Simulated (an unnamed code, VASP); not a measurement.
# C: VASP beside the unnamed code

File POSCAR:

```
C
1.0
    0.0000000000     -4.2535130786      0.0000000000
   -2.4558424086     -2.1267565393     -3.5617636578
    2.4558424086     -2.1267565393     -3.5617636578
C
8
Direct
    0.8457641211      0.5107973151      0.4892026849
    0.8332960723      0.0000000000      0.0000000000
    0.3332960723      0.7500000000      0.2500000000
    0.3332960723      0.2500000000      0.7500000000
    0.1667039277      0.5000000000      0.5000000000
    0.1667039277      0.0000000000      1.0000000000
    0.6667039277      0.7500000000      0.2500000000
    0.6667039277      0.2500000000      0.7500000000
```

Contents of INCAR.step1:

```
PREC     = Accurate       # precision mode
ENCUT    = 520            # plane-wave cutoff, eV
ISMEAR   = 0              # smearing method
SIGMA    = 0.05           # smearing width, eV
LREAL    = F              # projectors in reciprocal space
LASPH    = T              # aspherical terms in the spheres
NELM     = 80             # most SCF steps
NBANDS   = 26             # bands
GGA      = PE             # functional
ALGO     = Normal         # electronic algorithm
EDIFF    = 1E-4           # SCF threshold, eV
LWAVE    = T              # write WAVECAR
LCHARG   = F              # write CHGCAR
```

Contents of INCAR.step2:

```
PREC     = Accurate       # precision mode
ENCUT    = 520            # plane-wave cutoff, eV
EDIFF    = 1E-7           # SCF threshold, eV
ISMEAR   = 0              # smearing method
SIGMA    = 0.05           # smearing width, eV
LREAL    = F              # projectors in reciprocal space
LASPH    = T              # aspherical terms in the spheres
NELM     = 80             # most SCF steps
ALGO     = Normal         # electronic algorithm
ISIF     = 2              # what is computed and relaxed
LWAVE    = F              # write WAVECAR
LCHARG   = F              # write CHGCAR
METAGGA  = R2SCAN         # meta-GGA
LMIXTAU  = T            
NBANDS   = 26             # bands
ISTART   = 1
```

File KPOINTS:

```
regular mesh
0
Gamma
  8 8 8
```

Input for the unnamed code:

```yaml
crystal:
  lattice:
    - [0.0, -4.2535130786, 0.0]
    - [-2.4558424086, -2.1267565393, -3.5617636578]
    - [2.4558424086, -2.1267565393, -3.5617636578]
  atoms:
    - { symbol: C, position: [0.8457641211, 0.5107973151, 0.4892026849] }
    - { symbol: C, position: [0.8332960723, 0.0, 0.0] }
    - { symbol: C, position: [0.3332960723, 0.75, 0.25] }
    - { symbol: C, position: [0.3332960723, 0.25, 0.75] }
    - { symbol: C, position: [0.1667039277, 0.5, 0.5] }
    - { symbol: C, position: [0.1667039277, 0.0, 1.0] }
    - { symbol: C, position: [0.6667039277, 0.75, 0.25] }
    - { symbol: C, position: [0.6667039277, 0.25, 0.75] }
basis:
  ecutwfc: 500
kpoints:
  mp_grid: { grid: [8, 8, 8] }
hamiltonian:
  xc: r2scan
scf:
  occupations: { method: gaussian, width: 0.05 }
output:
  forces: true
  stress: true
  eigenvalues: true
```

Alike in both runs: task single point; functional r2SCAN; k mesh 8 × 8 × 8; occupations gaussian, width 0.05 eV; no spin polarisation.

|  | VASP | unnamed code |
| --- | --- | --- |
| version | VASP 6.6.1 | unnamed code |
| potentials or method | VASP PAW PBE potentials, release 64 (C) | scalar-relativistic, plane waves, PAW |
| plane-wave cutoff (eV) | 520 | 500 |
| valence electrons in the cell | 32 | 32 |

The unnamed code gave:

| Item | Value |
| --- | --- |
| gap on the k mesh at the Fermi level (eV) | 0.13 |
| least direct gap on the mesh (eV) | 0.23 |
| pressure (GPa) | 0.6 |
| traceless stress, the component that is largest in VASP (GPa) | 1.56 |
| rms of the force components (eV/Å) | 1.047 |

Question: Estimate VASP's values.

Answer: gap on the k mesh at the Fermi level (eV): 0.13; least direct gap on the mesh (eV): 0.23; pressure (GPa): 1.3; traceless stress, the component that is largest in VASP (GPa): 1.97; rms of the force components (eV/Å): 1.050.

VASP's potentials were made for PBE, not for r2SCAN. Atom by atom the forces differ by 0.006 eV/Å (rms over components). The functional is the same, so the differences come from potentials, cutoffs and numerics.

How long it took:

- unnamed code: 47 s of wall time on 1 thread of an Intel Xeon at 2.7 GHz, started by `dft run input.yaml --threads 1 --pin off --max-ram 2560MiB --backend cpu --events-out ev --progress --plain --runs-dir out`.

Each time is that of a single run on a host shared with other jobs, which can slow it. A run may also have computed things that aren't shown. The unnamed code was a development build. These times show the scale of the cost.
